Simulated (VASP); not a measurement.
# MnSnO4 (P4/mmm) in VASP: relaxation of cell and atoms with PBE+D3(BJ)

Aim: the relaxation of cell and atoms of MnSnO4 with PBE+D3(BJ).

All numbers are computed with VASP 6.6.1; they aren't measurements. Logs are shortened: lines on timing, memory, paths and dates and some standing lists are left out, and cuts for length are marked.

**1. The cell of the first run**

It takes space group P4/mmm (No. 123, tetragonal). The conventional cell has a = 4.432 Å, b = 4.432 Å, c = 7.560 Å, α = 90.00°, β = 90.00°, γ = 90.00°. Mn (site symmetry 4/mmm) has 4 O at 2.22 Å within 2.9 Å. Within 2.9 Å of Sn (site symmetry 4/mmm) lie 4 O at 2.22 Å. Within 2.9 Å of O (site symmetry mmm) lie 2 Sn at 2.22 Å. O (site symmetry mmm) has 2 Mn at 2.22 Å within 2.9 Å.

**2. Relaxation of cell and atoms, PBE+D3(BJ), collinear spin, ferromagnetic start**

The input, INCAR:

```
PREC = Accurate
ENCUT = 600
EDIFF = 1E-6
ISMEAR = 0
SIGMA = 0.1
LREAL = F
LASPH = T
NELM = 150
ALGO = Normal
ISIF = 3
LWAVE = F
LCHARG = F
ISPIN = 2
MAGMOM = 4 0 0 0 0 0
LORBIT = 11
LMAXMIX = 4
GGA = PE
IVDW = 12
IBRION = 2
NSW = 90
EDIFFG = -0.04
```

The input, KPOINTS:

```
regular mesh
0
Gamma
  4 4 2
```

The input, POSCAR:

```
MnSnO4
1.0
    4.4321108100      0.0000000000      0.0000000000
    0.0000000000      4.4321108100      0.0000000000
    0.0000000000      0.0000000000      7.5600000000
Mn Sn O
1 1 4
Direct
    0.0000000000      0.0000000000      0.5000000000
    0.0000000000      0.0000000000      0.0000000000
    0.0000000000      0.5000000000      0.0000000000
    0.5000000000      0.0000000000      0.0000000000
    0.0000000000      0.5000000000      0.5000000000
    0.5000000000      0.0000000000      0.5000000000
```

Potentials or basis: VASP PAW PBE potentials, release 64 (Mn_pv, Sn_d, O).

Run with:

```sh
$ cat potpaw_PBE.64/Mn_pv/POTCAR potpaw_PBE.64/Sn_d/POTCAR potpaw_PBE.64/O/POTCAR > POTCAR
$ mpirun -np 1 vasp_std > vasp.out
```

OUTCAR:

```text
PREC = Accurate
   ENCUT = 600
   EDIFF = 1E-6
   ISMEAR = 0
   LREAL = F
   LASPH = T
   NELM = 150
   ISIF = 3
   ISPIN = 2
   LORBIT = 11
   GGA = PE
   IVDW = 12
   IBRION = 2
   NSW = 90
   EDIFFG = -0.04
 IVDW          = 12

 ion  position               nearest neighbor table
   1  0.000  0.000  0.500-   5 2.22   6 2.22   5 2.22   6 2.22
   2  0.000  0.000  0.000-   3 2.22   4 2.22   3 2.22   4 2.22
   3  0.000  0.500  0.000-   2 2.22   2 2.22
   4  0.500  0.000  0.000-   2 2.22   2 2.22
   5  0.000  0.500  0.500-   1 2.22   1 2.22
   6  0.500  0.000  0.500-   1 2.22   1 2.22

  LATTYP: Found a simple tetragonal cell.
 ALAT       =     4.4321108100
 C/A-ratio  =     1.7057335261

  Lattice vectors:

 A1 = (   4.4321108100,   0.0000000000,   0.0000000000)
 A2 = (   0.0000000000,   4.4321108100,   0.0000000000)
 A3 = (   0.0000000000,   0.0000000000,   7.5600000000)

Analysis of symmetry for initial positions (statically):
=====================================================================
 Subroutine PRICEL returns:
 Original cell was already a primitive cell.

 Routine SETGRP: Setting up the symmetry group for a
 simple tetragonal supercell.

 Subroutine GETGRP returns: Found 16 space group operations
 (whereof 16 operations were pure point group operations)
 out of a pool of 16 trial point group operations.

The static configuration has the point symmetry D_4h.

Analysis of symmetry for dynamics (positions and initial velocities):
=====================================================================
 Subroutine PRICEL returns:
 Original cell was already a primitive cell.

 Routine SETGRP: Setting up the symmetry group for a
 simple tetragonal supercell.

 Subroutine GETGRP returns: Found 16 space group operations
 (whereof 16 operations were pure point group operations)
 out of a pool of 16 trial point group operations.

The dynamic configuration has the point symmetry D_4h.

Analysis of structural, dynamic, and magnetic symmetry:
=====================================================================
 Subroutine PRICEL returns:
 Original cell was already a primitive cell.

 Routine SETGRP: Setting up the symmetry group for a
 simple tetragonal supercell.

 Subroutine GETGRP returns: Found 16 space group operations
 (whereof 16 operations were pure point group operations)
 out of a pool of 16 trial point group operations.

The overall configuration has the point symmetry D_4h.

 Subroutine INISYM returns: Found 16 space group operations
 (whereof 16 operations are pure point group operations),
[... 111 lines left out ...]
     AMIX_MAG =   1.60;   BMIX_MAG =  1.00
  volume/ion in A,a.u.               =      24.75       167.03
  Fermi-wavevector in a.u.,A,eV,Ry     =   1.146438  2.166454 17.882409  1.314320
  Thomas-Fermi vector in A             =   2.283122
   LORBIT       =     11    0 simple, 1 ext, 2 COOP (PROOUT), +10 PAW based schemes
   GGA     = PE    functional components
   LHFCALC =     F    Hartree Fock is set to
   AEXX    =    0.0000 exact exchange contribution
   IVDW    =    12    specifies the selected vdW correction
   LEPSILON=     F    determine dielectric tensor
   LRPA    =     F    only Hartree local field effects (RPA)
 conjugate gradient relaxation of ions
 spin polarized calculation
 Gauss-broadening in eV      SIGMA  =   0.10
  energy-cutoff  :      600.00
  volume of cell :      148.51
 maximum number of plane-waves:      4976
 NGX is ok and might be reduce to    36

--------------------------------------- Ionic step        1  -------------------------------------------

 number of electron      50.9999985 magnetization       0.6098231

 number of electron      50.9999986 magnetization      -1.4061265

 Free energy of the ion-electron system (eV)
  ---------------------------------------------------
  ext. energy  EPLUGINS =         0.00000000
  ---------------------------------------------------
  free energy    TOTEN  =       -31.05822247 eV

  energy without entropy =      -30.99755953  energy(sigma->0) =      -31.02789100

 E-fermi :  -1.1359     XC(G=0):  -7.3401

 val. band max:       -1.1559617345   @ k =   0.2500   0.2500   0.5000
 cond. band min:      -1.1296845799   @ k =   0.2500   0.2500   0.0000
 fundamental gap:      0.0262771546
 Fermi energy:        -1.1358594754

 spin component 1

 k-point     1 :       0.0000    0.0000    0.0000
  band No.  band energies     occupation
      1     -50.1262      1.00000
      2     -50.1262      1.00000
      3     -49.1039      1.00000
      4     -22.4417      1.00000
      5     -22.2982      1.00000
      6     -22.2422      1.00000
[... 961 lines left out ...]
  FREE ENERGIE OF THE ION-ELECTRON SYSTEM (eV)
  ---------------------------------------------------
  free  energy   TOTEN  =       -37.3993460699 eV

  energy  without entropy=      -37.3802676549  energy(sigma->0) =      -37.38980686

[... ionic steps 4 to 11 ...]

--------------------------------------- Ionic step       12  -------------------------------------------

 number of electron      50.9999997 magnetization       0.0014158

 number of electron      50.9999997 magnetization      -0.0000103
[... 85 lines left out ...]
--------------------------------------- Ionic step       14  -------------------------------------------

 number of electron      50.9999998 magnetization       0.0019122

 Free energy of the ion-electron system (eV)
  ---------------------------------------------------
  ext. energy  EPLUGINS =         0.00000000
  ---------------------------------------------------
  free energy    TOTEN  =       -36.59139925 eV

  energy without entropy =      -36.56451818  energy(sigma->0) =      -36.57795871

 E-fermi :   2.1251     XC(G=0):  -9.4601

 val. band max:        2.0674264641   @ k =   0.5000   0.2500   0.0000
 cond. band min:       2.1908425184   @ k =   0.2500   0.0000   0.5000
 fundamental gap:      0.1234160543
 Fermi energy:         2.1251355215

 spin component 1

 k-point     1 :       0.0000    0.0000    0.0000
  band No.  band energies     occupation
      1     -47.1352      1.00000
      2     -47.1352      1.00000
      3     -45.9741      1.00000
      4     -19.6567      1.00000
      5     -19.2431      1.00000
      6     -18.0804      1.00000
[... 869 lines left out ...]
  FREE ENERGIE OF THE ION-ELECTRON SYSTEM (eV)
  ---------------------------------------------------
  free  energy   TOTEN  =       -37.5481238013 eV

  energy  without entropy=      -37.5212427327  energy(sigma->0) =      -37.53468327

 reached required accuracy - stopping structural energy minimisation

 total charge

# of ion       s       p       d       tot
------------------------------------------
    1        0.348   6.338   4.936  11.621
    2        0.947   1.290  10.494  12.732
    3        1.563   3.534   0.000   5.097
    4        1.563   3.534   0.000   5.097
    5        1.575   3.305   0.000   4.880
    6        1.575   3.305   0.000   4.880
--------------------------------------------------
tot          7.572  21.306  15.430  44.308

 magnetization (x)

# of ion       s       p       d       tot
------------------------------------------
    1       -0.000   0.000   0.002   0.002
    2       -0.000  -0.000   0.000  -0.000
    3        0.000   0.000   0.000   0.000
    4        0.000   0.000   0.000   0.000
    5        0.000   0.000   0.000   0.000
    6        0.000   0.000   0.000   0.000
--------------------------------------------------
tot         -0.000   0.001   0.002   0.003
```

CONTCAR:

```text
MnSnO4
   1.00000000000000
     3.7348263358187888    0.0000000000000000   -0.0000000000000000
     0.0000000000000000    3.7348263358187888   -0.0000000000000000
     0.0000000000000000    0.0000000000000000    6.4966887250016541
  Mn              Sn              O
     1     1     4
Direct
     0.0000000000000000    0.0000000000000000    0.5000000000000000
     0.0000000000000000    1.0000000000000000    0.0000000000000000
     0.0000000000000000    0.5000000000000000    0.0000000000000000
     0.5000000000000000    1.0000000000000000    0.0000000000000000
     0.0000000000000000    0.5000000000000000    0.5000000000000000
     0.5000000000000000    0.0000000000000000    0.5000000000000000

  0.00000000E+00  0.00000000E+00  0.00000000E+00
  0.00000000E+00  0.00000000E+00  0.00000000E+00
  0.00000000E+00  0.00000000E+00  0.00000000E+00
  0.00000000E+00  0.00000000E+00  0.00000000E+00
  0.00000000E+00  0.00000000E+00  0.00000000E+00
  0.00000000E+00  0.00000000E+00  0.00000000E+00
```

Run time: 76 min. Hardware: 1 thread of Intel Xeon 8259CL, shared host; peak memory 0.43 GiB.

What came out:

| Quantity | Value |
| --- | --- |
| Free energy | -37.5481 eV |
| Relaxed volume | 15.10 Å³/atom |
| Relaxed cell | a = 3.735 Å, b = 3.735 Å, c = 6.497 Å, α = 90.00°, β = 90.00°, γ = 90.00° |
| Space group after relaxing (to 0.1 Å) | P4/mmm (No. 123) |
| Energy gained by relaxing | 986.6 meV/atom |
| Ionic steps | 14 |
| Pressure after relaxing | -0.1 GPa |
| Net moment | 0.00 μB per cell |
| Valence electrons inside the program's atomic spheres | Mn 11.62; Sn 12.73; O 5.10, 4.88 (each value once) |
| Dispersion energy per atom | -0.159 eV |

Step by step:
```csv
step,energy change (eV),largest force (eV/Å),pressure (GPa),volume (Å³)
1,0.0000,0.0000,-17.02,148.51
2,-5.2296,0.0000,15.42,97.40
3,-5.7706,0.0000,-1.26,105.54
4,-5.7698,0.0000,0.05,104.76
5,-5.7825,0.0000,-2.10,104.83
6,-5.7825,0.0000,-2.04,104.83
7,-5.7918,0.0000,-2.02,104.14
8,-5.8195,0.0000,-2.01,102.08
9,-5.8706,0.0000,-1.73,97.94
10,-5.9154,0.0000,-0.72,89.69
11,-5.9168,0.0000,-1.03,91.48
12,-5.9172,0.0000,-0.98,90.94
13,-5.9136,0.0000,1.51,90.09
14,-5.9194,0.0000,-0.07,90.62
```

Final structure:
```
CELL_PARAMETERS angstrom
3.73483 0.00000 0.00000
0.00000 3.73483 0.00000
0.00000 0.00000 6.49669
ATOMIC_POSITIONS crystal
Mn 0.00000 0.00000 0.50000
Sn 0.00000 0.00000 0.00000
O 0.00000 0.50000 0.00000
O 0.50000 0.00000 0.00000
O 0.00000 0.50000 0.50000
O 0.50000 0.00000 0.50000
```

Caveat: the k points lie up to 0.48 Å⁻¹ apart in the final cell; the volume moved by over 15 % at a fixed basis, so the end points are rough; the moments typed at the start vanished in this run; spin-orbit coupling is left out, which moves the levels of the heavy elements; semilocal functionals often make such compounds metallic where correlation or magnetic order opens a gap, which also shifts bond lengths. With open d or f shells a metallic result of PBE can be an artefact of self-interaction; +U or a hybrid may open a gap.
